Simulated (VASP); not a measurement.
# CoSn (P6/mmm) in VASP: notebook, part 3 of 3

VASP 6.6.1. Earlier steps stand in the parts before.

### 4 Single point, PBE (15.59 Å³/atom)

This run uses another cell than the first one, of 15.59 Å³/atom.

Input file INCAR:

```
SYSTEM = CoSn
PREC = Accurate
ENCUT = 520
EDIFF = 1E-7
ISMEAR = 0
SIGMA = 0.1
LREAL = .False.
LASPH = .True.
NELM = 100
ALGO = Fast
ISIF = 2
LWAVE = .False.
LCHARG = .False.
GGA = PE
NBANDS = 44
```

Input file KPOINTS:

```
regular mesh
0
Gamma
  9 9 8
  0 0 0
```

Input file POSCAR:

```
CoSn
1.0
    5.1326917306      0.0000000000      0.0000000000
   -2.5663458653      4.4450414285      0.0000000000
    0.0000000000      0.0000000000      4.0993267748
Co Sn
3 3
Direct
    0.0000000000      0.5000000000      0.0000000000
    0.5000000000      0.5000000000      0.0000000000
    0.5000000000      0.0000000000      0.0000000000
    0.6666666667      0.3333333333      0.5000000000
    0.3333333333      0.6666666667      0.5000000000
    0.0000000000      0.0000000000      0.0000000000
```

Potentials or basis: VASP PAW PBE potentials, release 64 (Co, Sn_d).

Command:

```console
$ cat potpaw_PBE.64/Co/POTCAR potpaw_PBE.64/Sn_d/POTCAR > POTCAR
$ mpirun -np 1 vasp_std > vasp.out
```

OUTCAR:

```text
SYSTEM = CoSn
   PREC = Accurate
   ENCUT = 520
   EDIFF = 1E-7
   ISMEAR = 0
   LREAL = .False.
   LASPH = .True.
   NELM = 100
   ISIF = 2
   GGA = PE

 ion  position               nearest neighbor table
   1  0.000  0.500  0.000-   4 2.53   5 2.53   4 2.53   5 2.53   2 2.57   2 2.57   6 2.57   6 2.57
                             3 2.57   3 2.57
   2  0.500  0.500  0.000-   4 2.53   5 2.53   4 2.53   5 2.53   1 2.57   1 2.57   6 2.57   3 2.57
                             3 2.57   6 2.57
   3  0.500  0.000  0.000-   4 2.53   5 2.53   4 2.53   5 2.53   6 2.57   6 2.57   1 2.57   2 2.57
                             2 2.57   1 2.57
   4  0.667  0.333  0.500-   1 2.53   1 2.53   3 2.53   3 2.53   2 2.53   2 2.53   5 2.96   5 2.96
                             5 2.96   6 3.60   6 3.60   6 3.60   6 3.60   6 3.60   6 3.60
   5  0.333  0.667  0.500-   1 2.53   1 2.53   3 2.53   3 2.53   2 2.53   2 2.53   4 2.96   4 2.96
                             4 2.96   6 3.60   6 3.60   6 3.60   6 3.60   6 3.60   6 3.60
   6  0.000  0.000  0.000-   3 2.57   3 2.57   1 2.57   1 2.57   2 2.57   2 2.57   5 3.60   4 3.60
                             5 3.60   4 3.60   4 3.60   5 3.60   5 3.60   4 3.60   5 3.60   5 3.60

  LATTYP: Found a hexagonal cell.
 ALAT       =     5.1326917306
 C/A-ratio  =     0.7986699747

  Lattice vectors:

 A1 = (   5.1326917306,   0.0000000000,   0.0000000000)
 A2 = (  -2.5663458653,   4.4450414285,   0.0000000000)
 A3 = (   0.0000000000,   0.0000000000,   4.0993267748)

Analysis of symmetry for initial positions (statically):
=====================================================================
 Subroutine PRICEL returns:
 Original cell was already a primitive cell.

 Routine SETGRP: Setting up the symmetry group for a
 hexagonal supercell.

 Subroutine GETGRP returns: Found 24 space group operations
 (whereof 24 operations were pure point group operations)
 out of a pool of 24 trial point group operations.

The static configuration has the point symmetry D_6h.

Analysis of symmetry for dynamics (positions and initial velocities):
=====================================================================
 Subroutine PRICEL returns:
 Original cell was already a primitive cell.

 Routine SETGRP: Setting up the symmetry group for a
 hexagonal supercell.

 Subroutine GETGRP returns: Found 24 space group operations
 (whereof 24 operations were pure point group operations)
 out of a pool of 24 trial point group operations.

The dynamic configuration has the point symmetry D_6h.

 Subroutine INISYM returns: Found 24 space group operations
 (whereof 24 operations are pure point group operations),
 and found     1 'primitive' translations

----------------------------------------------------------------------------------------

                                     Primitive cell

  volume of cell :      93.5263

  direct lattice vectors                    reciprocal lattice vectors
     5.132691731  0.000000000  0.000000000     0.194829546  0.112484891  0.000000000
    -2.566345865  4.445041428  0.000000000     0.000000000  0.224969782  0.000000000
     0.000000000  0.000000000  4.099326775     0.000000000  0.000000000  0.243942495

  length of vectors
     5.132691731  5.132691731  4.099326775     0.224969782  0.224969782  0.243942495

  position of ions in fractional coordinates (direct lattice)
[... 41 lines left out ...]

 Following reciprocal coordinates:
            Coordinates               Weight
  0.000000  0.000000  0.000000      1.000000
  0.111111 -0.000000  0.000000      6.000000
  0.222222  0.000000  0.000000      6.000000
  0.333333  0.000000  0.000000      6.000000
  0.444444  0.000000  0.000000      6.000000
  0.111111  0.111111  0.000000      6.000000
[... 16 lines left out ...]
  0.333333  0.222222  0.125000     24.000000
  0.333333  0.333333  0.125000      4.000000
 [... further k-points ...]
   k-points           NKPTS =     60   k-points in BZ     NKDIM =     60   number of bands    NBANDS=     44
   number of dos      NEDOS =    301   number of ions     NIONS =      6
   total plane-waves  NPLWV =  48000
   dimension x,y,z NGX =    40 NGY =   40 NGZ =   30
   dimension x,y,z NGXF=    80 NGYF=   80 NGZF=   60
   ions per type =               3   3
   NGX,Y,Z   is equivalent  to a cutoff of  12.96, 12.96, 12.17 a.u.
   NGXF,Y,Z  is equivalent  to a cutoff of  25.91, 25.91, 24.33 a.u.
 SYSTEM =  CoSn
   PREC   = accura    normal or accurate (medium, high low for compatibility)
   ISTART =      0    job   : 0-new  1-cont  2-samecut
   ICHARG =      2    charge: 1-file 2-atom 10-const
   ISPIN  =      1    spin polarized calculation?
   LNONCOLLINEAR =      F non collinear calculations
   LSORBIT =      F    spin-orbit coupling
   LASPH  =      T    aspherical Exc in radial PAW
   ENCUT  =  520.0 eV  38.22 Ry    6.18 a.u.   9.54  9.54  7.62*2*pi/ulx,y,z
   NELM   =    100;   NELMIN=  2; NELMDL= -5     # of ELM steps
   EDIFF  = 0.1E-06   stopping-criterion for ELM
   LREAL  =      F    real-space projection
   EDIFFG = 0.1E-05   stopping-criterion for IOM
   NSW    =      0    number of steps for IOM
   IBRION =     -1    ionic relax: 0-MD 1-quasi-New 2-CG
   NFREE  =      0    steps in history (QN), initial steepest desc. (CG)
   ISIF   =      2    stress and relaxation
   ISYM   =      2    0-nonsym 1-usesym 2-fastsym
   POTIM  = 0.5000    time-step for ionic-motion
   TEBEG  =    0.0;   TEEND  =   0.0 temperature during run
   PSTRESS=    0.0 pullay stress
   NELECT =      69.0000    total number of electrons
   NUPDOWN=      -1.0000    fix difference up-down
   EMIN   =  10.00;   EMAX   =-10.00  energy-range for DOS
   EFERMI =   0.00;   METHOD = LEGACY
   ISMEAR =     0;   SIGMA  =   0.10  broadening in eV -4-tet -1-fermi 0-gaus
   EFERMI_NEDOS =   21; number of points for ismear=-14 and -15
   IALGO  =     68    algorithm
   IMIX   =      4    mixing-type and parameters
     AMIX     =   0.40;   BMIX     =  1.00
     AMIX_MAG =   1.60;   BMIX_MAG =  1.00
  volume/ion in A,a.u.               =      15.59       105.19
  Fermi-wavevector in a.u.,A,eV,Ry     =   1.479267  2.795410 29.772704  2.188232
  Thomas-Fermi vector in A             =   2.593446
   LORBIT       =      0    0 simple, 1 ext, 2 COOP (PROOUT), +10 PAW based schemes
   GGA     = PE    functional components
   LHFCALC =     F    Hartree Fock is set to
   AEXX    =    0.0000 exact exchange contribution
   IVDW    =     0    specifies the selected vdW correction
   LEPSILON=     F    determine dielectric tensor
   LRPA    =     F    only Hartree local field effects (RPA)
 non-spin polarized calculation
 RMM-DIIS sequential band-by-band and
 Gauss-broadening in eV      SIGMA  =   0.10
  energy-cutoff  :      520.00
  volume of cell :       93.53
 maximum number of plane-waves:      2559
 NGX is ok and might be reduce to    40
   NGX = 19   NGY = 19   NGZ = 15

 number of electron      69.0000001 magnetization

 Free energy of the ion-electron system (eV)
  ---------------------------------------------------
  ext. energy  EPLUGINS =         0.00000000
  ---------------------------------------------------
  free energy    TOTEN  =       -32.86520902 eV

  energy without entropy =      -32.85406922  energy(sigma->0) =      -32.85963912

 E-fermi :  11.0847     XC(G=0): -12.2076

 val. band max:       11.0826267731   @ k =   0.3333   0.0000   0.1250
 cond. band min:      11.1500219129   @ k =   0.4444   0.1111   0.2500
 fundamental gap:      0.0673951398
 Fermi energy:        11.0846660037

 k-point     1 :       0.0000    0.0000    0.0000
  band No.  band energies     occupation
      1     -10.4455      2.00000
      2     -10.3469      2.00000
      3     -10.3469      2.00000
      4     -10.3249      2.00000
      5     -10.3249      2.00000
      6     -10.2652      2.00000
[... 1117 lines left out ...]
     43      18.2491      0.00000
     44      18.4333      0.00000

 [... further k-points ...]
[... 5 lines left out ...]
  --------------------------------------------------------------------------------------
  -------------------------------------------------------------------------------------
  Total        8.7691202      8.7691202      8.7288926     -0.0000000      0.0000000     -0.0000000
  in kB      150.2218384    150.2218384    149.5327083     -0.0000000      0.0000000     -0.0000000
  external PRESSURE =     149.9921283 kB  Pullay stress =       0.0000000 kB

 VOLUME and BASIS-vectors are now :
 -----------------------------------------------------------------------------
  energy-cutoff  :      520.00
  volume of cell :       93.53
      direct lattice vectors                 reciprocal lattice vectors
     5.132691731  0.000000000  0.000000000     0.194829546  0.112484891  0.000000000
    -2.566345865  4.445041428  0.000000000     0.000000000  0.224969782  0.000000000
     0.000000000  0.000000000  4.099326775     0.000000000  0.000000000  0.243942495

 POSITION                                       TOTAL-FORCE (eV/Angst)
 -----------------------------------------------------------------------------------
     -1.28317      2.22252      0.00000         0.000000      0.000000      0.000000
      1.28317      2.22252      0.00000         0.000000      0.000000      0.000000
      2.56635      0.00000      0.00000         0.000000      0.000000      0.000000
      2.56635      1.48168      2.04966        -0.000000      0.000000     -0.000000
     -0.00000      2.96336      2.04966         0.000000      0.000000      0.000000
      0.00000      0.00000      0.00000         0.000000      0.000000      0.000000
 -----------------------------------------------------------------------------------
    total drift:                               -0.000000      0.000000     -0.000000

  FREE ENERGIE OF THE ION-ELECTRON SYSTEM (eV)
  ---------------------------------------------------
  free  energy   TOTEN  =       -32.8652090239 eV

  energy  without entropy=      -32.8540692208  energy(sigma->0) =      -32.85963912
```

OSZICAR:

```text
N       E                     dE             d eps       ncg     rms          rms(c)
DAV:   1     0.698614975002E+03    0.69861E+03   -0.31183E+04  5304   0.255E+03
DAV:   2     0.745163938673E+02   -0.62410E+03   -0.60470E+03  5280   0.608E+02
DAV:   3    -0.298903423278E+02   -0.10441E+03   -0.10145E+03  5376   0.227E+02
[... 11 lines left out ...]
RMM:  15    -0.328652085778E+02   -0.39035E-05   -0.46021E-05  9232   0.333E-02    0.707E-03
RMM:  16    -0.328652093257E+02   -0.74794E-06   -0.10503E-05  9027   0.140E-02    0.543E-03
RMM:  17    -0.328652094601E+02   -0.13442E-06   -0.20888E-06  6829   0.754E-03    0.147E-03
RMM:  18    -0.328652090346E+02    0.42550E-06   -0.10442E-06  5754   0.576E-03    0.130E-03
RMM:  19    -0.328652090239E+02    0.10741E-07   -0.37596E-07  3833   0.314E-03
   1 F= -.32865209E+02 E0= -.32859639E+02  d E =-.111398E-01
```

Run time: 2.6 min. Hardware: 1 thread of Intel Xeon 6975P-C (Granite Rapids), shared host; peak memory 0.34 GiB.

What came out:

| Property | Result |
| --- | --- |
| Free energy | -32.8652 eV |
| Pressure | 15.0 GPa |
| Band gap on the k mesh | zero (an odd number of electrons rules out a gap without spin polarisation) |

Levels at points of the mesh, in eV from the Fermi level:
```
           k point  band 31  band 32  band 33  band 34  band 35  band 36  band 37  band 38
(0.00, 0.00, 0.00)    -0.46    -0.46    -0.43    -0.43     0.61     0.83     1.56     1.56
(0.00, 0.00, 0.50)    -1.00    -0.56    -0.53    -0.53    -0.41    -0.41    -0.18     0.61
```

Caveat: the cell stands under pressure; spin-orbit coupling is left out, which moves the levels of the heavy elements; the run has no spin polarisation. Spin polarisation is off, so any magnetic state and its effect on volume and gap are missing.

### 5 Summary

| cell | k mesh | further INCAR settings | gap on the mesh (eV) | pressure (GPa) |
| --- | --- | --- | --- | --- |
| a = 5.468, b = 5.468, c = 4.367 Å, angles 90.0, 90.0, 120.0°, 6 atoms | 12 × 12 × 8 | ALGO = Fast; EDIFF = 1e-07; NBANDS = 44 | none | -9.7 |
| a = 5.076, b = 5.076, c = 4.054 Å, angles 90.0, 90.0, 120.0°, 6 atoms | 9 × 9 × 8 | ALGO = Fast; EDIFF = 1e-06; NBANDS = 44 | none | 22.1 |
| a = 5.133, b = 5.133, c = 4.099 Å, angles 90.0, 90.0, 120.0°, 6 atoms | 9 × 9 × 8 | ALGO = Fast; EDIFF = 1e-07; NBANDS = 44 | none | 15.0 |

Alike in all rows: task single point; level PBE; potentials or basis VASP PAW PBE potentials, release 64 (Co, Sn_d); no spin polarisation; cutoff (eV) 520; smearing gaussian 0.1 eV.

Caveats: spin-orbit coupling is left out, which moves the levels of the heavy elements; the run has no spin polarisation; the cell stands under pressure (at least some runs); the cell stands under tension (at least some runs).

Total energies depend on the potentials used, so only differences within one code and one set of settings carry meaning.
